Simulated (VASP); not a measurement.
# B3F (Fm-3m) in VASP: single point with PBE

Aim: the single point of B3F with PBE.

All numbers are computed with VASP 6.6.1; they aren't measurements. Logs are shortened: lines on timing, memory, paths and dates and some standing lists are left out, and cuts for length are marked.

**1. The cell of the first run**

The structure is cubic, space group Fm-3m (No. 225). The conventional cell has a = 4.934 Å, b = 4.934 Å, c = 4.934 Å, α = 90.00°, β = 90.00°, γ = 90.00°. Within 2.8 Å of B (site symmetry m-3m) lie 8 B at 2.14 Å and 6 F at 2.47 Å. Within 2.8 Å of B (site symmetry -43m) lie 10 B at 2.14 to 2.47 Å and 4 F at 2.14 Å. Within 2.8 Å of F (site symmetry m-3m) lie 14 B at 2.14 to 2.47 Å.

**2. Single point, PBE**

Input file INCAR:

```
ALGO = Normal
EDIFF = 1E-6
ENCUT = 600
GGA = PE
GGA_COMPAT = False
ISIF = 2
ISMEAR = 0
LASPH = True
LCHARG = False
LREAL = False
LWAVE = False
NBANDS = 26
NELM = 120
PREC = Accurate
SIGMA = 0.1
```

Input file KPOINTS:

```
k-points
0
Gamma
  12 12 12
```

Input file POSCAR:

```
B3F
1.0
    0.0000000000     -2.4672194635     -2.4672194635
   -2.4672194635      0.0000000000     -2.4672194635
    2.4672194635      2.4672194635     -4.9344389270
B F
6 2
Direct
    0.2500000000      0.2500000000      0.2500000000
    0.7500000000      0.7500000000      0.7500000000
    0.6250000000      0.6250000000      0.1250000000
    0.1250000000      0.1250000000      0.6250000000
    0.8750000000      0.8750000000      0.3750000000
    0.3750000000      0.3750000000      0.8750000000
    0.5000000000      0.5000000000      0.5000000000
    1.0000000000      1.0000000000      1.0000000000
```

Potentials or basis: VASP PAW PBE potentials, release 64 (B, F).

The run is started by

```
> cat potpaw_PBE.64/B/POTCAR potpaw_PBE.64/F/POTCAR > POTCAR
> mpirun -np 1 vasp_std > vasp.out
```

OUTCAR:

```text
EDIFF = 1E-6
   ENCUT = 600
   GGA = PE
   ISIF = 2
   ISMEAR = 0
   LASPH = True
   LREAL = False
   NELM = 120
   PREC = Accurate

 ion  position               nearest neighbor table
   1  0.250  0.250  0.250-   5 2.14   5 2.14   3 2.14   4 2.14   5 2.14   6 2.14   3 2.14   3 2.14

   2  0.750  0.750  0.750-   6 2.14   6 2.14   3 2.14   4 2.14   5 2.14   6 2.14   4 2.14   4 2.14

   3  0.625  0.625  0.125-   1 2.14   1 2.14   1 2.14   2 2.14
   4  0.125  0.125  0.625-   2 2.14   2 2.14   1 2.14   2 2.14
   5  0.875  0.875  0.375-   1 2.14   2 2.14   1 2.14   1 2.14
   6  0.375  0.375  0.875-   1 2.14   2 2.14   2 2.14   2 2.14
   7  0.500  0.500  0.500-
   8  0.000  0.000  0.000-

  LATTYP: Found a trigonal (rhomboedric) cell.
 ALAT       =     6.0434287690
 COS(alpha) =     0.8333333333

  Lattice vectors:

 A1 = (   2.4672194635,   4.9344389270,  -2.4672194635)
 A2 = (   4.9344389270,   2.4672194635,  -2.4672194635)
 A3 = (   2.4672194635,   2.4672194635,  -4.9344389270)

Analysis of symmetry for initial positions (statically):
=====================================================================
 Subroutine PRICEL returns following result:

  LATTYP: Found a face centered cubic cell.
 ALAT       =     4.9344389270

  Lattice vectors:

 A1 = (   0.0000000000,  -2.4672194635,   2.4672194635)
 A2 = (   2.4672194635,  -2.4672194635,   0.0000000000)
 A3 = (   2.4672194635,   0.0000000000,   2.4672194635)

   2 primitive cells build up your supercell.

 Routine SETGRP: Setting up the symmetry group for a
 trigonal (rhombohedral) supercell.

 Subroutine GETGRP returns: Found 12 space group operations
 (whereof 12 operations were pure point group operations)
 out of a pool of 12 trial point group operations.

The static configuration has the point symmetry D_3d.

Analysis of symmetry for dynamics (positions and initial velocities):
=====================================================================
 Subroutine PRICEL returns following result:

  LATTYP: Found a face centered cubic cell.
 ALAT       =     4.9344389270

  Lattice vectors:

 A1 = (   0.0000000000,  -2.4672194635,   2.4672194635)
[... 114 lines left out ...]
   ENCUT  =  600.0 eV  44.10 Ry    6.64 a.u.   6.97  6.97 12.07*2*pi/ulx,y,z
   NELM   =    120;   NELMIN=  2; NELMDL= -5     # of ELM steps
   EDIFF  = 0.1E-05   stopping-criterion for ELM
   LREAL  =      F    real-space projection
   EDIFFG = 0.1E-04   stopping-criterion for IOM
   NSW    =      0    number of steps for IOM
   IBRION =     -1    ionic relax: 0-MD 1-quasi-New 2-CG
   NFREE  =      0    steps in history (QN), initial steepest desc. (CG)
   ISIF   =      2    stress and relaxation
   ISYM   =      2    0-nonsym 1-usesym 2-fastsym
   POTIM  = 0.5000    time-step for ionic-motion
   TEBEG  =    0.0;   TEEND  =   0.0 temperature during run
   PSTRESS=    0.0 pullay stress
   NELECT =      32.0000    total number of electrons
   NUPDOWN=      -1.0000    fix difference up-down
   EMIN   =  10.00;   EMAX   =-10.00  energy-range for DOS
   EFERMI =   0.00;   METHOD = LEGACY
   ISMEAR =     0;   SIGMA  =   0.10  broadening in eV -4-tet -1-fermi 0-gaus
   EFERMI_NEDOS =   21; number of points for ismear=-14 and -15
   IALGO  =     38    algorithm
   IMIX   =      4    mixing-type and parameters
     AMIX     =   0.40;   BMIX     =  1.00
     AMIX_MAG =   1.60;   BMIX_MAG =  1.00
  volume/ion in A,a.u.               =       7.51        50.67
  Fermi-wavevector in a.u.,A,eV,Ry     =   1.327080  2.507817 23.961776  1.761141
  Thomas-Fermi vector in A             =   2.456419
   LORBIT       =      0    0 simple, 1 ext, 2 COOP (PROOUT), +10 PAW based schemes
   GGA     = PE    functional components
   LHFCALC =     F    Hartree Fock is set to
   AEXX    =    0.0000 exact exchange contribution
   IVDW    =     0    specifies the selected vdW correction
   LEPSILON=     F    determine dielectric tensor
   LRPA    =     F    only Hartree local field effects (RPA)
 non-spin polarized calculation
 Gauss-broadening in eV      SIGMA  =   0.10
  energy-cutoff  :      600.00
  volume of cell :       60.07
 maximum number of plane-waves:      2021
   NGX = 13   NGY = 13   NGZ = 25

 number of electron      32.0000009 magnetization

 Free energy of the ion-electron system (eV)
  ---------------------------------------------------
  ext. energy  EPLUGINS =         0.00000000
  ---------------------------------------------------
  free energy    TOTEN  =       -31.93526782 eV

  energy without entropy =      -31.92228265  energy(sigma->0) =      -31.92877523

 E-fermi :   5.5581     XC(G=0): -12.0555

 val. band max:        5.5522256341   @ k =  -0.0833  -0.2500   0.1667
 cond. band min:       5.5583501487   @ k =   0.0000   0.0000   0.0833
 fundamental gap:      0.0061245146
 Fermi energy:         5.5581421557

 k-point     1 :       0.0000    0.0000    0.0000
  band No.  band energies     occupation
      1     -18.3272      2.00000
      2     -17.9820      2.00000
      3      -5.6104      2.00000
      4      -5.0552      2.00000
      5      -1.3454      2.00000
      6      -0.1481      2.00000
[... 685 lines left out ...]
     25      13.1735      0.00000
     26      13.5059      0.00000

 [... further k-points ...]

------------------------ aborting loop because EDIFF is reached ----------------------------------------

  FORCE on cell =-STRESS in cart. coord.  units (eV):
  Direction    XX          YY          ZZ          XY          YZ          ZX
  --------------------------------------------------------------------------------------
  -------------------------------------------------------------------------------------
  Total       -0.0810558     -0.0810558     -0.0810558     -0.0127068      0.0127068      0.0127068
  in kB       -2.1617801     -2.1617801     -2.1617801     -0.3388944      0.3388944      0.3388944
  external PRESSURE =      -2.1617801 kB  Pullay stress =       0.0000000 kB

 VOLUME and BASIS-vectors are now :
 -----------------------------------------------------------------------------
  energy-cutoff  :      600.00
  volume of cell :       60.07
      direct lattice vectors                 reciprocal lattice vectors
     0.000000000 -2.467219464 -2.467219464     0.101328643 -0.303985929 -0.101328643
    -2.467219464  0.000000000 -2.467219464    -0.303985929  0.101328643 -0.101328643
     2.467219464  2.467219464 -4.934438927     0.101328643  0.101328643 -0.101328643

 POSITION                                       TOTAL-FORCE (eV/Angst)
 -----------------------------------------------------------------------------------
      0.00000      0.00000     -2.46722         0.000000      0.000000     -0.000000
      0.00000      0.00000     -7.40166         0.000000     -0.000000     -0.000000
     -1.23361     -1.23361     -3.70083         0.000625      0.000625     -0.000625
      1.23361      1.23361     -3.70083         0.000625      0.000625     -0.000625
     -1.23361     -1.23361     -6.16805        -0.000625     -0.000625      0.000625
      1.23361      1.23361     -6.16805        -0.000625     -0.000625      0.000625
      0.00000      0.00000     -4.93444         0.000000     -0.000000     -0.000000
      0.00000      0.00000      0.00000         0.000000     -0.000000     -0.000000
 -----------------------------------------------------------------------------------
    total drift:                                0.000000      0.000000     -0.000000

  FREE ENERGIE OF THE ION-ELECTRON SYSTEM (eV)
  ---------------------------------------------------
  free  energy   TOTEN  =       -31.9352678234 eV

  energy  without entropy=      -31.9222826463  energy(sigma->0) =      -31.92877523
```

OSZICAR:

```text
N       E                     dE             d eps       ncg     rms          rms(c)
DAV:   1     0.113018731554E+03    0.11302E+03   -0.16981E+04  9828   0.130E+03
DAV:   2    -0.258744940045E+02   -0.13889E+03   -0.12591E+03 11574   0.247E+02
DAV:   3    -0.332440995795E+02   -0.73696E+01   -0.71040E+01 13358   0.492E+01
DAV:   4    -0.333278291540E+02   -0.83730E-01   -0.83532E-01 11284   0.533E+00
DAV:   5    -0.333286410593E+02   -0.81191E-03   -0.81137E-03 12634   0.463E-01    0.859E+00
DAV:   6    -0.320735325564E+02    0.12551E+01   -0.60267E+00 11414   0.223E+01    0.398E+00
DAV:   7    -0.319247009126E+02    0.14883E+00   -0.82346E-01 12152   0.840E+00    0.140E+00
DAV:   8    -0.319327748817E+02   -0.80740E-02   -0.63183E-02 11918   0.184E+00    0.618E-01
DAV:   9    -0.319355836528E+02   -0.28088E-02   -0.76429E-03 10560   0.760E-01    0.197E-01
DAV:  10    -0.319352501205E+02    0.33353E-03   -0.11707E-03 11716   0.349E-01    0.309E-02
DAV:  11    -0.319352666458E+02   -0.16525E-04   -0.10852E-04 10496   0.763E-02    0.875E-03
DAV:  12    -0.319352678797E+02   -0.12340E-05   -0.32491E-06 11046   0.132E-02    0.204E-03
DAV:  13    -0.319352678234E+02    0.56348E-07   -0.20795E-07  5298   0.388E-03
   1 F= -.31935268E+02 E0= -.31928775E+02  d E =-.129852E-01
```

It took 8.8 min on 1 thread of Intel Xeon 8259CL, shared host; peak memory 0.38 GiB.

What came out:

```yaml
Free_energy: -31.9353 eV
Pressure: -0.2 GPa
Band_gap_on_the_k_mesh: zero (bands 16 and 17 overlap by 0.78 eV)
```
